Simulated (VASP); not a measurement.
FeIr2C6N6: single point with PBE

The system is FeIr2C6N6.

```
CELL_PARAMETERS angstrom
0.00000 5.06214 5.06214
5.06214 0.00000 5.06214
5.06214 5.06214 0.00000
ATOMIC_POSITIONS crystal
Ir 0.50000 0.50000 0.50000
Ir 0.25000 0.25000 0.25000
Fe 0.00000 0.00000 0.00000
C 0.81000 0.19000 0.19000
C 0.81000 0.19000 0.81000
C 0.19000 0.81000 0.81000
C 0.19000 0.81000 0.19000
C 0.81000 0.81000 0.19000
C 0.19000 0.19000 0.81000
N 0.69000 0.31000 0.31000
N 0.69000 0.31000 0.69000
N 0.31000 0.69000 0.69000
N 0.31000 0.69000 0.31000
N 0.69000 0.69000 0.31000
N 0.31000 0.31000 0.69000
```

| Property | Result |
| --- | --- |
| Program | VASP 6.6.1 |
| Task | single point |
| Functional | PBE |
| Potentials or basis | VASP PAW PBE potentials, release 64 (Ir, Fe, C, N) |
| Cutoff | 600 eV |
| k mesh | 6 × 6 × 6 |
| Occupations | fermi-dirac, width 0.03 eV |
| Spin | no spin polarisation |

- Pressure: -4.4 GPa
- Largest force: 5.182 eV/Å
- Band gap on the k mesh: zero (bands 40 and 41 overlap by 0.10 eV)

Forces on the atoms (eV/Å):
```
Ir   0.000  0.000  0.000
Ir   0.000  0.000  0.000
Fe   0.000  0.000  0.000
C    3.003  0.000  0.000
C    0.000 -3.003  0.000
C   -3.003  0.000  0.000
C    0.000  3.003  0.000
C    0.000  0.000 -3.003
C    0.000  0.000  3.003
N   -5.182  0.000  0.000
N    0.000  5.182  0.000
N    5.182  0.000  0.000
N    0.000 -5.182  0.000
N    0.000  0.000  5.182
N    0.000  0.000 -5.182
```

Levels at points of the mesh, in eV from the Fermi level:
| k point | band 37 | band 38 | band 39 | band 40 | band 41 | band 42 | band 43 | band 44 | band 45 | band 46 |
| --- | --- | --- | --- | --- | --- | --- | --- | --- | --- | --- |
| (0.00, 0.00, 0.00) | -0.13 | -0.13 | -0.13 | 0.00 | 0.00 | 0.00 | 2.86 | 2.86 | 4.07 | 4.07 |
| (0.50, 0.00, 0.00) | -0.14 | -0.11 | -0.11 | -0.01 | -0.01 | 0.56 | 3.49 | 3.49 | 3.79 | 4.00 |
| (0.50, 0.50, 0.00) | -0.15 | -0.05 | -0.03 | 0.03 | 0.03 | 0.78 | 2.86 | 3.23 | 3.92 | 4.26 |

Wall time 33 min on 1 thread of Intel(R) Xeon(R) Platinum 8375C CPU @ 2.90GHz (Ice Lake), on a shared host, peak memory 0.67 GiB.

Caveat: the cell stands under tension; spin-orbit coupling is left out, which moves the levels of the heavy elements; the run has no spin polarisation; forces of over 1 eV/Å act on the atoms, so gaps and moduli don't describe the material at rest. With open d or f shells a metallic result of PBE can be an artefact of self-interaction; +U or a hybrid may open a gap.
